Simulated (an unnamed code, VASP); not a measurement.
One calculation of BSbH2, two programs

```
B Sb H
1.0
     3.73156    0.00000    0.00000
    -1.86578    3.23163    0.00000
     0.00000    0.00000   32.00000
B Sb H
1 1 2
Direct
  0.33333 0.66667 0.50959
  0.66667 0.33333 0.48974
  0.33333 0.66667 0.54732
  0.66667 0.33333 0.43617
```

Alike in both runs: functional PBE; dispersion D3(BJ); k mesh 6 × 6 × 1; occupations gaussian, width 0.1 eV; no spin polarisation.

The unnamed code relaxed the structure, and its values are those at the end. VASP's run is a single point on that final structure, the one shown.

```csv
,VASP,unnamed code
version,VASP 6.6.1,unnamed code
potentials or method,"VASP PAW PBE potentials, release 64 (B, Sb_d_GW, H)","scalar-relativistic, plane waves, PAW"
plane-wave cutoff (eV),420,420
valence electrons in the cell,20,20
```

VASP gave:

```
gap on the k mesh at the Fermi level (eV) : 2.68
least direct gap on the mesh (eV)         : 2.68
rms of the force components (eV/Å)        : 0.013
```

Problem. What did the unnamed code give for the same quantities?

Solution. gap on the k mesh at the Fermi level (eV): 2.68; least direct gap on the mesh (eV): 2.68; rms of the force components (eV/Å): 0.010.

Spin-orbit coupling is off throughout.
